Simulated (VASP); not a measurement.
# ScAsSe4 (P-6m2) in VASP: notebook

Runs on ScAsSe4. Level: PBE. Tasks: single point.

All numbers are computed with VASP 6.6.1; they aren't measurements. Logs are shortened: lines on timing, memory, paths and dates and some standing lists are left out, and cuts for length are marked.

**1. The cell of the first run**

Symmetry: P-6m2, No. 187, hexagonal system. The conventional cell has a = 5.508 Å, b = 5.508 Å, c = 5.060 Å, α = 90.00°, β = 90.00°, γ = 120.00°. Sc (site symmetry -6m2) has 3 As at 3.18 Å and 15 Se at 3.18 to 3.74 Å within 4.2 Å. As (site symmetry -6m2) has 9 Se at 2.98 to 3.18 Å and 3 Sc at 3.18 Å within 3.9 Å. Se (site symmetry -6m2) has 6 Se at 3.00 Å and 3 Sc at 3.18 Å and 3 As at 3.18 Å within 3.9 Å. Se (site symmetry mm2) has 6 Se at 2.73 to 3.00 Å and 2 As at 2.98 Å and 4 Sc at 3.74 Å within 3.8 Å.

The cell was generated, and may not be a known phase.

**2. Single point, PBE**

INCAR

```
SYSTEM = ScAsSe4
PREC = Accurate ; ENCUT = 500
EDIFF = 1E-6 ; ISMEAR = 0
SIGMA = 0.15 ; LREAL = .False.
LASPH = .True. ; NELM = 120
ALGO = Normal ; ISIF = 2
LWAVE = .False. ; LCHARG = .True.
GGA = PE ; LELF = .True.
LVHAR = .True. ; NBANDS = 29
GGA_COMPAT = .False.
```

KPOINTS

```
Automatic mesh
0
Gamma
  2 2 3
  0 0 0
```

POSCAR

```
ScAsSe4
1.0
    5.5081752654      0.0000000000      0.0000000000
   -2.7540876327      4.7702197084      0.0000000000
    0.0000000000      0.0000000000      5.0595335401
Sc As Se
1 1 4
Direct
    0.6666666667      0.3333333333      0.0000000000
    0.3333333333      0.6666666667      0.0000000000
    0.0000000000      0.0000000000      0.0000000000
    0.1680821659      0.8319178341      0.5000000000
    0.1680821659      0.3361643318      0.5000000000
    0.6638356682      0.8319178341      0.5000000000
```

Potentials or basis: VASP PAW PBE potentials, release 64 (Sc_sv, As, Se).

The run is started by

```sh
> cat potpaw_PBE.64/Sc_sv/POTCAR potpaw_PBE.64/As/POTCAR potpaw_PBE.64/Se/POTCAR > POTCAR
> mpirun -np 1 vasp_std > vasp.out
```

OUTCAR:

```text
SYSTEM = ScAsSe4
   PREC = Accurate
   ENCUT = 500
   EDIFF = 1E-6
   ISMEAR = 0
   LREAL = .False.
   LASPH = .True.
   NELM = 120
   ISIF = 2
   GGA = PE

 ion  position               nearest neighbor table
   1  0.667  0.333  0.000-
   2  0.333  0.667  0.000-
   3  0.000  0.000  0.000-
   4  0.168  0.832  0.500-   6 2.73   5 2.73   6 2.78   5 2.78
   5  0.168  0.336  0.500-   4 2.73   6 2.73   4 2.78   6 2.78
   6  0.664  0.832  0.500-   4 2.73   5 2.73   4 2.78   5 2.78

  LATTYP: Found a hexagonal cell.
 ALAT       =     5.5081752654
 C/A-ratio  =     0.9185498457

  Lattice vectors:

 A1 = (   5.5081752654,   0.0000000000,   0.0000000000)
 A2 = (  -2.7540876327,   4.7702197084,   0.0000000000)
 A3 = (   0.0000000000,   0.0000000000,   5.0595335401)

Analysis of symmetry for initial positions (statically):
=====================================================================
 Subroutine PRICEL returns:
 Original cell was already a primitive cell.

 Routine SETGRP: Setting up the symmetry group for a
 hexagonal supercell.

 Subroutine GETGRP returns: Found 12 space group operations
 (whereof 12 operations were pure point group operations)
 out of a pool of 24 trial point group operations.

The static configuration has the point symmetry D_3h.

Analysis of symmetry for dynamics (positions and initial velocities):
=====================================================================
 Subroutine PRICEL returns:
 Original cell was already a primitive cell.

 Routine SETGRP: Setting up the symmetry group for a
 hexagonal supercell.

 Subroutine GETGRP returns: Found 12 space group operations
 (whereof 12 operations were pure point group operations)
 out of a pool of 24 trial point group operations.

The dynamic configuration has the point symmetry D_3h.

 Subroutine INISYM returns: Found 12 space group operations
 (whereof 12 operations are pure point group operations),
 and found     1 'primitive' translations

----------------------------------------------------------------------------------------

                                     Primitive cell

  volume of cell :     132.9403

  direct lattice vectors                    reciprocal lattice vectors
     5.508175265  0.000000000  0.000000000     0.181548326  0.104816975  0.000000000
    -2.754087633  4.770219708  0.000000000     0.000000000  0.209633950  0.000000000
     0.000000000  0.000000000  5.059533540     0.000000000  0.000000000  0.197646679

  length of vectors
     5.508175265  5.508175265  5.059533540     0.209633950  0.209633950  0.197646679

  position of ions in fractional coordinates (direct lattice)
     0.666666667  0.333333333  0.000000000
     0.333333333  0.666666667  0.000000000
     0.000000000  0.000000000  0.000000000
     0.168082166  0.831917834  0.500000000
     0.168082166  0.336164332  0.500000000
     0.663835668  0.831917834  0.500000000

  ion indices of the primitive-cell ions
   primitive index   ion index
                 1           1
                 2           2
                 3           3
                 4           4
                 5           5
                 6           6

----------------------------------------------------------------------------------------

 KPOINTS: Automatic mesh

Automatic generation of k-mesh.
 Grid dimensions read from file:
 generate k-points for:    2    2    3

 Generating k-lattice:

  Cartesian coordinates                     Fractional coordinates (reciprocal lattice)
     0.090774163  0.052408488  0.000000000     0.500000000  0.000000000  0.000000000
     0.000000000  0.104816975  0.000000000     0.000000000  0.500000000  0.000000000
     0.000000000  0.000000000  0.065882226     0.000000000  0.000000000  0.333333333

  Length of vectors
     0.104816975  0.104816975  0.065882226

  Shift w.r.t. Gamma in fractional coordinates (k-lattice)
     0.000000000  0.000000000  0.000000000

 Subroutine IBZKPT returns following result:
 ===========================================

 Found      4 irreducible k-points:

 Following reciprocal coordinates:
            Coordinates               Weight
  0.000000  0.000000  0.000000      1.000000
  0.500000 -0.000000  0.000000      3.000000
  0.000000  0.000000  0.333333      2.000000
  0.500000 -0.000000  0.333333      6.000000
   k-points           NKPTS =      4   k-points in BZ     NKDIM =      4   number of bands    NBANDS=     29
   number of dos      NEDOS =    301   number of ions     NIONS =      6
   total plane-waves  NPLWV =  64000
   dimension x,y,z NGX =    40 NGY =   40 NGZ =   40
   dimension x,y,z NGXF=    80 NGYF=   80 NGZF=   80
   ions per type =               1   1   4
   NGX,Y,Z   is equivalent  to a cutoff of  12.07, 12.07, 13.14 a.u.
   NGXF,Y,Z  is equivalent  to a cutoff of  24.15, 24.15, 26.29 a.u.
 SYSTEM =  ScAsSe4
   PREC   = accura    normal or accurate (medium, high low for compatibility)
   ISTART =      0    job   : 0-new  1-cont  2-samecut
   ICHARG =      2    charge: 1-file 2-atom 10-const
   ISPIN  =      1    spin polarized calculation?
   LNONCOLLINEAR =      F non collinear calculations
   LSORBIT =      F    spin-orbit coupling
   LASPH  =      T    aspherical Exc in radial PAW
   ENCUT  =  500.0 eV  36.75 Ry    6.06 a.u.  10.04 10.04  9.22*2*pi/ulx,y,z
   NELM   =    120;   NELMIN=  2; NELMDL= -5     # of ELM steps
   EDIFF  = 0.1E-05   stopping-criterion for ELM
   LREAL  =      F    real-space projection
   EDIFFG = 0.1E-04   stopping-criterion for IOM
   NSW    =      0    number of steps for IOM
   IBRION =     -1    ionic relax: 0-MD 1-quasi-New 2-CG
   NFREE  =      0    steps in history (QN), initial steepest desc. (CG)
   ISIF   =      2    stress and relaxation
   ISYM   =      2    0-nonsym 1-usesym 2-fastsym
   POTIM  = 0.5000    time-step for ionic-motion
   TEBEG  =    0.0;   TEEND  =   0.0 temperature during run
   PSTRESS=    0.0 pullay stress
   NELECT =      40.0000    total number of electrons
   NUPDOWN=      -1.0000    fix difference up-down
   EMIN   =  10.00;   EMAX   =-10.00  energy-range for DOS
   EFERMI =   0.00;   METHOD = LEGACY
   ISMEAR =     0;   SIGMA  =   0.15  broadening in eV -4-tet -1-fermi 0-gaus
   EFERMI_NEDOS =   21; number of points for ismear=-14 and -15
   IALGO  =     38    algorithm
   IMIX   =      4    mixing-type and parameters
     AMIX     =   0.40;   BMIX     =  1.00
     AMIX_MAG =   1.60;   BMIX_MAG =  1.00
  volume/ion in A,a.u.               =      22.16       149.52
  Fermi-wavevector in a.u.,A,eV,Ry     =   1.097007  2.073042 16.373574  1.203424
  Thomas-Fermi vector in A             =   2.233359
   LORBIT       =      0    0 simple, 1 ext, 2 COOP (PROOUT), +10 PAW based schemes
   GGA     = PE    functional components
   LHFCALC =     F    Hartree Fock is set to
   AEXX    =    0.0000 exact exchange contribution
   IVDW    =     0    specifies the selected vdW correction
   LEPSILON=     F    determine dielectric tensor
   LRPA    =     F    only Hartree local field effects (RPA)
 non-spin polarized calculation
 Gauss-broadening in eV      SIGMA  =   0.15
  energy-cutoff  :      500.00
  volume of cell :      132.94
 maximum number of plane-waves:      3384
   NGX = 21   NGY = 21   NGZ = 19

 number of electron      39.9999997 magnetization

 Free energy of the ion-electron system (eV)
  ---------------------------------------------------
  ext. energy  EPLUGINS =         0.00000000
  ---------------------------------------------------
  free energy    TOTEN  =       -24.10132935 eV

  energy without entropy =      -24.01119656  energy(sigma->0) =      -24.05626295

 E-fermi :   5.3464     XC(G=0): -10.0399

 val. band max:        5.2668332813   @ k =   0.5000  -0.0000   0.0000
 cond. band min:       5.3705263781   @ k =   0.0000   0.0000   0.3333
 fundamental gap:      0.1036930969
 Fermi energy:         5.3464088390

 k-point     1 :       0.0000    0.0000    0.0000
  band No.  band energies     occupation
      1     -45.9988      2.00000
      2     -24.8528      2.00000
      3     -24.4335      2.00000
      4     -24.4335      2.00000
      5     -10.9347      2.00000
      6      -7.3775      2.00000
[... 21 lines left out ...]
     28       8.2504      0.00000
     29       8.2504      0.00000

 k-point     2 :       0.5000   -0.0000    0.0000
  band No.  band energies     occupation
      1     -45.9987      2.00000
      2     -24.8528      2.00000
      3     -24.4349      2.00000
      4     -24.4338      2.00000
      5     -10.1280      2.00000
      6      -9.1712      2.00000
[... 21 lines left out ...]
     28       7.9655      0.00000
     29       8.7658      0.00000

 k-point     3 :       0.0000    0.0000    0.3333
  band No.  band energies     occupation
      1     -45.9987      2.00000
      2     -24.8536      2.00000
      3     -24.4335      2.00000
      4     -24.4335      2.00000
      5     -10.6149      2.00000
      6      -8.1043      2.00000
[... 21 lines left out ...]
     28       7.3870      0.00000
     29       8.4046      0.00000

 k-point     4 :       0.5000   -0.0000    0.3333
  band No.  band energies     occupation
      1     -45.9987      2.00000
      2     -24.8535      2.00000
      3     -24.4349      2.00000
      4     -24.4338      2.00000
      5      -9.8099      2.00000
      6      -8.8628      2.00000
[... 21 lines left out ...]
     28       7.6241      0.00000
     29       8.3435      0.00000

------------------------ aborting loop because EDIFF is reached ----------------------------------------

  FORCE on cell =-STRESS in cart. coord.  units (eV):
  Direction    XX          YY          ZZ          XY          YZ          ZX
  --------------------------------------------------------------------------------------
  -------------------------------------------------------------------------------------
  Total       -0.1232610     -0.1232610      0.1093777      0.0000000      0.0000000     -0.0000000
  in kB       -1.4855244     -1.4855244      1.3182044      0.0000000      0.0000000     -0.0000000
  external PRESSURE =      -0.5509482 kB  Pullay stress =       0.0000000 kB

 VOLUME and BASIS-vectors are now :
 -----------------------------------------------------------------------------
  energy-cutoff  :      500.00
  volume of cell :      132.94
      direct lattice vectors                 reciprocal lattice vectors
     5.508175265  0.000000000  0.000000000     0.181548326  0.104816975  0.000000000
    -2.754087633  4.770219708  0.000000000     0.000000000  0.209633950  0.000000000
     0.000000000  0.000000000  5.059533540     0.000000000  0.000000000  0.197646679

 POSITION                                       TOTAL-FORCE (eV/Angst)
 -----------------------------------------------------------------------------------
      2.75409      1.59007      0.00000        -0.000000     -0.000000      0.000000
     -0.00000      3.18015      0.00000        -0.000000     -0.000000      0.000000
      0.00000      0.00000      0.00000        -0.000000     -0.000000      0.000000
     -1.36535      3.96843      2.52977        -0.014694      0.008483      0.000000
      0.00000      1.60358      2.52977        -0.000000     -0.016967     -0.000000
      1.36535      3.96843      2.52977         0.014694      0.008483      0.000000
 -----------------------------------------------------------------------------------
    total drift:                               -0.000000      0.000000      0.000000

  FREE ENERGIE OF THE ION-ELECTRON SYSTEM (eV)
  ---------------------------------------------------
  free  energy   TOTEN  =       -24.1013293488 eV

  energy  without entropy=      -24.0111965569  energy(sigma->0) =      -24.05626295
```

Run time: 30 s. Hardware: 1 thread of Intel Xeon 8259CL, shared host; peak memory 0.24 GiB.

What came out:

| Quantity | Value |
| --- | --- |
| Free energy | -24.1013 eV |
| Pressure | -0.1 GPa |
| Largest force | 0.017 eV/Å |
| Band gap on the k mesh | zero (bands 20 and 21 overlap by 0.45 eV) |

Forces on the atoms (eV/Å):
```
Sc   0.000  0.000  0.000
As   0.000  0.000  0.000
Se   0.000  0.000  0.000
Se  -0.015  0.008  0.000
Se   0.000 -0.017  0.000
Se   0.015  0.008  0.000
```

Stress tensor (GPa, compression positive):
```
-0.15  0.00  0.00
 0.00 -0.15  0.00
 0.00  0.00  0.13
```

Caveat: the k points lie up to 0.66 Å⁻¹ apart.

**3. Single point, PBE**

INCAR

```
SYSTEM = ScAsSe4
ALGO     = Normal         ! electronic algorithm
EDIFF    = 1E-6           ! SCF threshold, eV
ENCUT    = 500            ! plane-wave cutoff, eV
GGA      = PE             ! functional
GGA_COMPAT= .False.      
ISIF     = 2              ! what is computed and relaxed
ISMEAR   = 0              ! smearing method
LASPH    = .True.         ! aspherical terms in the spheres
LCHARG   = .True.         ! write CHGCAR
LELF     = .True.         ! ELF
LREAL    = .False.        ! projectors in reciprocal space
LVHAR    = .True.       
LWAVE    = .False.        ! write WAVECAR
NBANDS   = 29             ! bands
NELM     = 120            ! most SCF steps
PREC     = Accurate       ! precision mode
SIGMA    = 0.15           ! smearing width, eV
```

KPOINTS

```
k-points
0
Gamma
  2 2 3
  0 0 0
```

POSCAR

```
ScAsSe4
1.0
    5.5092442459      0.0000000000      0.0000000000
   -2.7546221230      4.7711454726      0.0000000000
    0.0000000000      0.0000000000      5.0482446640
Sc As Se
1 1 4
Direct
    0.0000000000      0.0000000000      0.0000000000
    0.3333333333      0.6666666667      0.0000000000
    0.6666666667      0.3333333333      0.0000000000
    0.0032004861      0.5016002431      0.5000000000
    0.4983997569      0.5016002431      0.5000000000
    0.4983997569      0.9967995139      0.5000000000
```

Potentials or basis: VASP PAW PBE potentials, release 64 (Sc_sv, As, Se).

The run is started by

```sh
> cat potpaw_PBE.64/Sc_sv/POTCAR potpaw_PBE.64/As/POTCAR potpaw_PBE.64/Se/POTCAR > POTCAR
> mpirun -np 1 vasp_std > vasp.out
```

Run time: 29 s. Hardware: 1 thread of Intel Xeon 8259CL, shared host; peak memory 0.24 GiB.

It converged, with:

| Item | Value |
| --- | --- |
| Free energy | -24.1005 eV |
| Pressure | 0.0 GPa |
| Largest force | 0.049 eV/Å |
| Band gap on the k mesh | zero (bands 20 and 21 overlap by 0.45 eV) |

Forces in eV/Å, atoms in the order of the input:
```
Sc   0.000  0.000  0.000
As   0.000  0.000  0.000
Se   0.000  0.000  0.000
Se  -0.042 -0.024  0.000
Se   0.042 -0.024  0.000
Se   0.000  0.049  0.000
```

Stress tensor (GPa, compression positive):
```
-0.16  0.00  0.00
 0.00 -0.16  0.00
 0.00  0.00  0.44
```

Levels at points of the mesh, in eV from the Fermi level:
| k point | band 17 | band 18 | band 19 | band 20 | band 21 | band 22 | band 23 | band 24 |
| --- | --- | --- | --- | --- | --- | --- | --- | --- |
| (0.00, 0.00, 0.00) | -2.22 | -2.22 | -0.49 | -0.43 | -0.43 | 0.20 | 0.20 | 1.00 |
| (0.50, 0.00, 0.00) | -2.73 | -2.51 | -2.25 | -0.08 | 0.20 | 0.49 | 0.55 | 0.71 |

Caveat: the k points lie up to 0.66 Å⁻¹ apart.

**4. Single point, PBE**

This run uses another cell than the first one, of 27.28 Å³/atom.

INCAR is that of step 3.

KPOINTS

```
k-points
0
Gamma
  4 4 1
  0 0 0
```

POSCAR

```
ScAsSe4
1.0
    3.5281417844      0.0000000029      0.0000000000
   -1.7640708947      3.0554604119      0.0000000000
    0.0000000000      0.0000000000     15.1850834170
Sc As Se
1 1 4
Direct
    0.3333333333      0.6666666667      0.5000000000
    0.3333333333      0.6666666667      0.0000000000
    0.0000000000      0.0000000000      0.1189915067
    0.6666666667      0.3333333333      0.3805397807
    0.6666666667      0.3333333333      0.6194602193
    0.0000000000      0.0000000000      0.8810084933
```

The run is started by

```sh
> cat potpaw_PBE.64/Sc_sv/POTCAR potpaw_PBE.64/As/POTCAR potpaw_PBE.64/Se/POTCAR > POTCAR
> mpirun -np 1 vasp_std > vasp.out
```

Wall time 54 s (1 thread of Intel Xeon 8259CL, shared host); peak memory 0.28 GiB.

The run converged. Its results:

| Quantity | Value |
| --- | --- |
| Free energy | -27.1106 eV |
| Pressure | 0.3 GPa |
| Largest force | 0.032 eV/Å |
| Band gap on the k mesh | zero (bands 20 and 21 overlap by 1.26 eV) |

Forces in eV/Å, atoms in the order of the input:
```
Sc   0.000  0.000  0.000
As   0.000  0.000  0.000
Se   0.000  0.000  0.032
Se   0.000  0.000 -0.032
Se   0.000  0.000  0.032
Se   0.000  0.000 -0.032
```

Stress tensor (GPa, compression positive):
```
0.22 0.00 0.00
0.00 0.22 0.00
0.00 0.00 0.36
```

Levels at points of the mesh, in eV from the Fermi level:
| k point | band 16 | band 17 | band 18 | band 19 | band 20 | band 21 | band 22 | band 23 | band 24 | band 25 |
| --- | --- | --- | --- | --- | --- | --- | --- | --- | --- | --- |
| (0.00, 0.00, 0.00) | 0.00 | 0.00 | 0.60 | 0.60 | 0.73 | 0.73 | 2.06 | 2.63 | 2.63 | 3.29 |
| (0.50, 0.00, 0.00) | -1.54 | -0.90 | -0.79 | -0.64 | -0.40 | -0.05 | 1.17 | 1.80 | 2.52 | 3.24 |

Caveat: the k points lie up to 0.51 Å⁻¹ apart, too coarse for converged energies and pressures of a metal; this functional lacks dispersion, which binds layers or chains, so the pressure and a relaxed spacing across them are unreliable.

**5. The runs side by side**

| cell | k mesh | gap on the mesh (eV) | pressure (GPa) | largest force (eV/Å) |
| --- | --- | --- | --- | --- |
| a = 5.508, b = 5.508, c = 5.060 Å, angles 90.0, 90.0, 120.0°, 6 atoms, atomic positions A | 2 × 2 × 3 | none | -0.1 | 0.02 |
| a = 5.509, b = 5.509, c = 5.048 Å, angles 90.0, 90.0, 120.0°, 6 atoms, atomic positions B | 2 × 2 × 3 | none | 0.0 | 0.05 |
| a = 3.528, b = 3.528, c = 15.185 Å, angles 90.0, 90.0, 120.0°, 6 atoms, atomic positions C | 4 × 4 × 1 | none | 0.3 | 0.03 |

Alike in all rows: task single point; level PBE; potentials or basis VASP PAW PBE potentials, release 64 (Sc_sv, As, Se); no spin polarisation; cutoff (eV) 500; smearing gaussian 0.15 eV.

Caveats: all runs use coarse meshes; this functional lacks dispersion, which binds layers or chains, so the pressure and a relaxed spacing across them are unreliable (at least some runs).

Total energies depend on the potentials used, so only differences within one code and one set of settings carry meaning.

The gap in the log of VASP goes by the Fermi energy; the results here count the filled bands.